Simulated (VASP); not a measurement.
# ZnS (P6_3mc) in VASP: further runs

The runs below take ZnS through relaxation of cell and atoms, with RPBE, LDA.

Program: VASP 6.6.1. These are calculated values, not measurements. Logs are shortened: lines on timing, memory, paths and dates and some standing lists are left out, and cuts for length are marked.

## 1. The cell of the first run

The structure is hexagonal, space group P6_3mc (No. 186). The conventional cell has a = 3.811 Å, b = 3.811 Å, c = 6.234 Å, α = 90.00°, β = 90.00°, γ = 120.00°. Within 3.1 Å of Zn (site symmetry 3m) lie 4 S at 2.31 to 2.40 Å. S (site symmetry 3m) has 4 Zn at 2.31 to 2.40 Å within 3.1 Å.

## 2. Relaxation of cell and atoms, RPBE

INCAR

```
  PREC = Accurate
  ENCUT = 500
  EDIFF = 1E-7
  ISMEAR = 0
  SIGMA = 0.01
  LREAL = False
  LASPH = True
  NELM = 120
  ALGO = Normal
  ISIF = 3
  LWAVE = False
  LCHARG = False
  GGA = RP
  IBRION = 2
  NSW = 100
  EDIFFG = -0.01
  GGA_COMPAT = False
  NELMIN = 4
```

KPOINTS

```
regular mesh
0
Gamma
  3 3 2
```

POSCAR

```
ZnS
1.0
    3.8110000000      0.0000000000      0.0000000000
   -1.9055000000      3.3004230000      0.0000000000
    0.0000000000      0.0000000000      6.2340000000
Zn S
2 2
Direct
    0.3333333333      0.6666666667      0.0000000000
    0.6666666667      0.3333333333      0.5000000000
    0.3333333333      0.6666666667      0.3850000000
    0.6666666667      0.3333333333      0.8850000000
```

Potentials or basis: VASP PAW PBE potentials, release 64 (Zn, S).

Run with:

```console
> cat potpaw_PBE.64/Zn/POTCAR potpaw_PBE.64/S/POTCAR > POTCAR
> mpirun -np 1 vasp_std > vasp.out
```

OUTCAR:

```text
PREC = Accurate
   ENCUT = 500
   EDIFF = 1E-7
   ISMEAR = 0
   LREAL = False
   LASPH = True
   NELM = 120
   ISIF = 3
   GGA = RP
   IBRION = 2
   NSW = 100
   EDIFFG = -0.01
   NELMIN = 4

 ion  position               nearest neighbor table
   1  0.333  0.667  0.000-   4 2.31   4 2.31   4 2.31   3 2.40
   2  0.667  0.333  0.500-   3 2.31   3 2.31   3 2.31   4 2.40
   3  0.333  0.667  0.385-   2 2.31   2 2.31   2 2.31   1 2.40
   4  0.667  0.333  0.885-   1 2.31   1 2.31   1 2.31   2 2.40

  LATTYP: Found a hexagonal cell.
 ALAT       =     3.8110000000
 C/A-ratio  =     1.6357911309

  Lattice vectors:

 A1 = (   3.8110000000,   0.0000000000,   0.0000000000)
 A2 = (  -1.9055000000,   3.3004230000,   0.0000000000)
 A3 = (   0.0000000000,   0.0000000000,   6.2340000000)

Analysis of symmetry for initial positions (statically):
=====================================================================
 Subroutine PRICEL returns:
 Original cell was already a primitive cell.

 Routine SETGRP: Setting up the symmetry group for a
 hexagonal supercell.

 Subroutine GETGRP returns: Found 12 space group operations
 (whereof  6 operations were pure point group operations)
 out of a pool of 24 trial point group operations.

The static configuration has the point symmetry C_3v.
 The point group associated with its full space group is C_6v.

Analysis of symmetry for dynamics (positions and initial velocities):
=====================================================================
 Subroutine PRICEL returns:
 Original cell was already a primitive cell.

 Routine SETGRP: Setting up the symmetry group for a
 hexagonal supercell.

 Subroutine GETGRP returns: Found 12 space group operations
 (whereof  6 operations were pure point group operations)
 out of a pool of 24 trial point group operations.

The dynamic configuration has the point symmetry C_3v.
 The point group associated with its full space group is C_6v.

 Subroutine INISYM returns: Found 12 space group operations
 (whereof  6 operations are pure point group operations),
 and found     1 'primitive' translations

----------------------------------------------------------------------------------------

                                     Primitive cell

  volume of cell :      78.4107

  direct lattice vectors                    reciprocal lattice vectors
     3.811000000  0.000000000  0.000000000     0.262398321  0.151495733  0.000000000
    -1.905500000  3.300423000  0.000000000     0.000000000  0.302991465  0.000000000
     0.000000000  0.000000000  6.234000000     0.000000000  0.000000000  0.160410651

  length of vectors
     3.811000000  3.811000161  6.234000000     0.302991478  0.302991465  0.160410651

  position of ions in fractional coordinates (direct lattice)
     0.333333333  0.666666667  0.000000000
     0.666666667  0.333333333  0.500000000
     0.333333333  0.666666667  0.385000000
     0.666666667  0.333333333  0.885000000

  ion indices of the primitive-cell ions
   primitive index   ion index
                 1           1
                 2           2
                 3           3
                 4           4

----------------------------------------------------------------------------------------

 KPOINTS: regular mesh

Automatic generation of k-mesh.
 Grid dimensions read from file:
 generate k-points for:    3    3    2

 Generating k-lattice:

  Cartesian coordinates                     Fractional coordinates (reciprocal lattice)
     0.087466107  0.050498578  0.000000000     0.333333333  0.000000000  0.000000000
     0.000000000  0.100997155  0.000000000     0.000000000  0.333333333  0.000000000
     0.000000000  0.000000000  0.080205326     0.000000000  0.000000000  0.500000000

  Length of vectors
     0.100997159  0.100997155  0.080205326

  Shift w.r.t. Gamma in fractional coordinates (k-lattice)
     0.000000000  0.000000000  0.000000000

 Subroutine IBZKPT returns following result:
 ===========================================

 Found      6 irreducible k-points:

 Following reciprocal coordinates:
            Coordinates               Weight
  0.000000  0.000000  0.000000      1.000000
  0.333333  0.000000  0.000000      6.000000
  0.333333  0.333333  0.000000      2.000000
  0.000000  0.000000  0.500000      1.000000
  0.333333  0.000000  0.500000      6.000000
  0.333333  0.333333  0.500000      2.000000
   k-points           NKPTS =      6   k-points in BZ     NKDIM =      6   number of bands    NBANDS=     22
   number of dos      NEDOS =    301   number of ions     NIONS =      4
   total plane-waves  NPLWV =  37632
   dimension x,y,z NGX =    28 NGY =   28 NGZ =   48
   dimension x,y,z NGXF=    56 NGYF=   56 NGZF=   96
   ions per type =               2   2
   NGX,Y,Z   is equivalent  to a cutoff of  12.21, 12.21, 12.80 a.u.
   NGXF,Y,Z  is equivalent  to a cutoff of  24.43, 24.43, 25.60 a.u.
 SYSTEM =  unknown system
   PREC   = accura    normal or accurate (medium, high low for compatibility)
   ISTART =      0    job   : 0-new  1-cont  2-samecut
   ICHARG =      2    charge: 1-file 2-atom 10-const
   ISPIN  =      1    spin polarized calculation?
   LNONCOLLINEAR =      F non collinear calculations
   LSORBIT =      F    spin-orbit coupling
   LASPH  =      T    aspherical Exc in radial PAW
   ENCUT  =  500.0 eV  36.75 Ry    6.06 a.u.   6.95  6.95 11.37*2*pi/ulx,y,z
   NELM   =    120;   NELMIN=  4; NELMDL= -5     # of ELM steps
   EDIFF  = 0.1E-06   stopping-criterion for ELM
   LREAL  =      F    real-space projection
   EDIFFG = -.1E-01   stopping-criterion for IOM
   NSW    =    100    number of steps for IOM
   IBRION =      2    ionic relax: 0-MD 1-quasi-New 2-CG
   NFREE  =      1    steps in history (QN), initial steepest desc. (CG)
   ISIF   =      3    stress and relaxation
   ISYM   =      2    0-nonsym 1-usesym 2-fastsym
   POTIM  = 0.5000    time-step for ionic-motion
   TEBEG  =    0.0;   TEEND  =   0.0 temperature during run
   PSTRESS=    0.0 pullay stress
   NELECT =      36.0000    total number of electrons
   NUPDOWN=      -1.0000    fix difference up-down
   EMIN   =  10.00;   EMAX   =-10.00  energy-range for DOS
   EFERMI =   0.00;   METHOD = LEGACY
   ISMEAR =     0;   SIGMA  =   0.01  broadening in eV -4-tet -1-fermi 0-gaus
   EFERMI_NEDOS =   21; number of points for ismear=-14 and -15
   IALGO  =     38    algorithm
   IMIX   =      4    mixing-type and parameters
     AMIX     =   0.40;   BMIX     =  1.00
     AMIX_MAG =   1.60;   BMIX_MAG =  1.00
  volume/ion in A,a.u.               =      19.60       132.29
  Fermi-wavevector in a.u.,A,eV,Ry     =   1.262943  2.386617 21.701646  1.595026
  Thomas-Fermi vector in A             =   2.396326
   LORBIT       =      0    0 simple, 1 ext, 2 COOP (PROOUT), +10 PAW based schemes
   GGA     = RP    functional components
   LHFCALC =     F    Hartree Fock is set to
   AEXX    =    0.0000 exact exchange contribution
   IVDW    =     0    specifies the selected vdW correction
   LEPSILON=     F    determine dielectric tensor
   LRPA    =     F    only Hartree local field effects (RPA)
 conjugate gradient relaxation of ions
 non-spin polarized calculation
 Gauss-broadening in eV      SIGMA  =   0.01
  energy-cutoff  :      500.00
  volume of cell :       78.41
 maximum number of plane-waves:      2004
 NGX is ok and might be reduce to    28

--------------------------------------- Ionic step        1  -------------------------------------------

 number of electron      35.9999977 magnetization

 Free energy of the ion-electron system (eV)
  ---------------------------------------------------
  ext. energy  EPLUGINS =         0.00000000
  ---------------------------------------------------
  free energy    TOTEN  =       -12.08091401 eV

  energy without entropy =      -12.08091401  energy(sigma->0) =      -12.08091401

------------------------ aborting loop because EDIFF is reached ----------------------------------------

  FORCE on cell =-STRESS in cart. coord.  units (eV):
  Direction    XX          YY          ZZ          XY          YZ          ZX
  --------------------------------------------------------------------------------------
  -------------------------------------------------------------------------------------
  Total        3.4133569      3.4133572      1.5597653      0.0000000      0.0000000      0.0000000
  in kB       69.7456179     69.7456258     31.8709117      0.0000000      0.0000000      0.0000000
  external PRESSURE =      57.1207184 kB  Pullay stress =       0.0000000 kB

 VOLUME and BASIS-vectors are now :
 -----------------------------------------------------------------------------
  energy-cutoff  :      500.00
  volume of cell :       78.41
      direct lattice vectors                 reciprocal lattice vectors
     3.811000000  0.000000000  0.000000000     0.262398321  0.151495733  0.000000000
    -1.905500000  3.300423000  0.000000000     0.000000000  0.302991465  0.000000000
     0.000000000  0.000000000  6.234000000     0.000000000  0.000000000  0.160410651
[... 229 lines left out ...]
 POSITION                                       TOTAL-FORCE (eV/Angst)
 -----------------------------------------------------------------------------------
     -0.00000      2.26662      0.02919         0.000000     -0.000000      0.007125
      1.96295      1.13331      3.19683        -0.000000      0.000000      0.007125
     -0.00000      2.26662      2.40990         0.000000      0.000000     -0.007125
      1.96295      1.13331      5.57754         0.000000     -0.000000     -0.007125
 -----------------------------------------------------------------------------------
    total drift:                               -0.000000     -0.000000      0.000757

  FREE ENERGIE OF THE ION-ELECTRON SYSTEM (eV)
  ---------------------------------------------------
  free  energy   TOTEN  =       -12.2112052027 eV

  energy  without entropy=      -12.2112052027  energy(sigma->0) =      -12.21120520

--------------------------------------- Ionic step        8  -------------------------------------------

 number of electron      36.0000020 magnetization

 Free energy of the ion-electron system (eV)
  ---------------------------------------------------
  ext. energy  EPLUGINS =         0.00000000
  ---------------------------------------------------
  free energy    TOTEN  =       -12.21139185 eV

  energy without entropy =      -12.21139185  energy(sigma->0) =      -12.21139185

 E-fermi :   1.7162     XC(G=0):  -9.0411

 val. band max:        1.6509721452   @ k =   0.0000   0.0000   0.0000
 cond. band min:       3.7094309053   @ k =   0.0000   0.0000   0.0000
 fundamental gap:      2.0584587601
 Fermi energy:         1.7162339531

 k-point     1 :       0.0000    0.0000    0.0000
  band No.  band energies     occupation
      1     -11.0226      2.00000
      2     -10.1953      2.00000
      3      -4.4282      2.00000
      4      -4.4113      2.00000
      5      -4.4113      2.00000
      6      -4.3376      2.00000
[... 14 lines left out ...]
     21       8.0001      0.00000
     22       8.0001      0.00000
[... 145 lines left out ...]
 POSITION                                       TOTAL-FORCE (eV/Angst)
 -----------------------------------------------------------------------------------
     -0.00000      2.26394      0.03120         0.000000     -0.000000      0.005530
      1.96063      1.13197      3.20629         0.000000      0.000000      0.005530
     -0.00000      2.26394      2.41363        -0.000000     -0.000000     -0.005530
      1.96063      1.13197      5.58872         0.000000      0.000000     -0.005530
 -----------------------------------------------------------------------------------
    total drift:                               -0.000000     -0.000000      0.001193

  FREE ENERGIE OF THE ION-ELECTRON SYSTEM (eV)
  ---------------------------------------------------
  free  energy   TOTEN  =       -12.2113918490 eV

  energy  without entropy=      -12.2113918490  energy(sigma->0) =      -12.21139185

 reached required accuracy - stopping structural energy minimisation
```

Wall time 89 s (1 thread of Intel Xeon 8481C, shared host); peak memory 0.19 GiB.

What came out:

```yaml
Free_energy: -12.2114 eV
Relaxed_volume: 21.14 Å³/atom
Relaxed_cell: a = 3.921 Å, b = 3.921 Å, c = 6.350 Å, α = 90.00°, β = 90.00°, γ = 120.00°
Space_group_after_relaxing_to_0.1_Å: P6_3mc (No. 186)
Energy_gained_by_relaxing: 32.6 meV/atom
Ionic_steps: 8
Pressure_after_relaxing: 0.0 GPa
Largest_force_after_relaxing: 0.006 eV/Å
Band_gap_on_the_k_mesh: 2.06 eV
```

Forces in eV/Å, atoms in the order of the input:
```
Zn   0.000  0.000  0.006
Zn   0.000  0.000  0.006
S    0.000  0.000 -0.006
S    0.000  0.000 -0.006
```

The path:
```
step  energy change (eV)  largest force (eV/Å)  pressure (GPa)  volume (Å³)
   1              0.0000                0.3799            5.71        78.41
   2             -0.1185                0.0723           -1.38        86.60
   3             -0.1262                0.1223           -0.16        84.81
   4             -0.1262                0.1184           -0.25        84.94
   5             -0.1286                0.0642           -0.11        84.75
   6             -0.1293                0.0092            0.04        84.56
   7             -0.1303                0.0071            0.04        84.56
   8             -0.1305                0.0055            0.05        84.56
```

Final structure:
```
CELL_PARAMETERS angstrom
3.92125 0.00000 0.00000
-1.96063 3.39590 0.00000
0.00000 0.00000 6.35019
ATOMIC_POSITIONS crystal
Zn 0.33333 0.66667 0.00491
Zn 0.66667 0.33333 0.50491
S 0.33333 0.66667 0.38009
S 0.66667 0.33333 0.88009
```

Caveat: the k points lie up to 0.62 Å⁻¹ apart in the final cell; the PAW data sets were made with another functional, which shifts forces and pressure a little. Zero-point motion and thermal expansion aren't in these numbers.

## 3. Relaxation of cell and atoms, LDA

INCAR

```
SYSTEM = ZnS
ALGO     = Normal         ! electronic algorithm
EDIFF    = 1E-7           ! SCF threshold, eV
EDIFFG   = -0.01          ! ionic threshold
ENCUT    = 500            ! plane-wave cutoff, eV
GGA      = CA             ! functional
GGA_COMPAT= .FALSE.      
IBRION   = 2              ! ionic algorithm
ISIF     = 3              ! what is computed and relaxed
ISMEAR   = 0              ! smearing method
LASPH    = .TRUE.         ! aspherical terms in the spheres
LCHARG   = .FALSE.        ! write CHGCAR
LREAL    = .FALSE.        ! projectors in reciprocal space
LWAVE    = .FALSE.        ! write WAVECAR
NELM     = 120            ! most SCF steps
NELMIN   = 4            
NSW      = 100            ! ionic steps
PREC     = Accurate       ! precision mode
SIGMA    = 0.01           ! smearing width, eV
```

KPOINTS

```
k-points
0
G
  3 3 2
  0 0 0
```

POSCAR is that of step 2.

Potentials or basis: VASP PAW LDA potentials, release 64 (Zn, S).

Run with:

```console
> cat potpaw_LDA.64/Zn/POTCAR potpaw_LDA.64/S/POTCAR > POTCAR
> mpirun -np 1 vasp_std > vasp.out
```

It took 49 s on 1 thread of Intel Xeon 8481C, shared host; peak memory 0.16 GiB.

The run converged. Its results:

- Free energy: -16.1453 eV
- Relaxed volume: 18.81 Å³/atom
- Relaxed cell: a = 3.770 Å, b = 3.770 Å, c = 6.112 Å, α = 90.00°, β = 90.00°, γ = 120.00°
- Space group after relaxing (to 0.1 Å): P6_3mc (No. 186)
- Energy gained by relaxing: 15.4 meV/atom
- Ionic steps: 9
- Pressure after relaxing: 0.0 GPa
- Largest force after relaxing: 0.006 eV/Å
- Band gap on the k mesh: 2.18 eV

Forces on the atoms (eV/Å):
```
Zn   0.000  0.000  0.006
Zn   0.000  0.000  0.006
S    0.000  0.000 -0.006
S    0.000  0.000 -0.006
```

The path:
| step | energy change (eV) | largest force (eV/Å) | pressure (GPa) | volume (Å³) |
| --- | --- | --- | --- | --- |
| 1 | 0.0000 | 0.3497 | -3.06 | 78.41 |
| 2 | -0.0547 | 0.0968 | 1.13 | 74.23 |
| 3 | -0.0565 | 0.1482 | 0.49 | 74.81 |
| 4 | -0.0597 | 0.0286 | 0.03 | 75.20 |
| 5 | -0.0597 | 0.0239 | 0.02 | 75.21 |
| 6 | -0.0610 | 0.0214 | -0.10 | 75.33 |
| 7 | -0.0614 | 0.0181 | -0.24 | 75.45 |
| 8 | -0.0616 | 0.0003 | 0.11 | 75.13 |
| 9 | -0.0616 | 0.0055 | -0.01 | 75.22 |

Final structure:
```xyz
4
Lattice="3.7699 0.0000 0.0000 -1.8849 3.2648 0.0000 0.0000 0.0000 6.1117" Properties=species:S:1:pos:R:3 pbc="T T T"
Zn    0.0000    2.1765    0.0299
Zn    1.8849    1.0883    3.0857
S     0.0000    2.1765    2.3231
S     1.8849    1.0883    5.3790
```

Levels at points of the mesh, in eV from the valence-band top:
```csv
k point,band 14,band 15,band 16,band 17,band 18,band 19,band 20,band 21,band 22
"(0.00, 0.00, 0.00)",-1.01,-1.01,-0.05,0.00,0.00,2.18,2.86,6.05,6.05
"(0.00, 0.00, 0.50)",-3.01,-0.53,-0.53,-0.53,-0.53,3.41,3.41,6.54,6.54
```

Caveat: the k points lie up to 0.64 Å⁻¹ apart in the final cell.
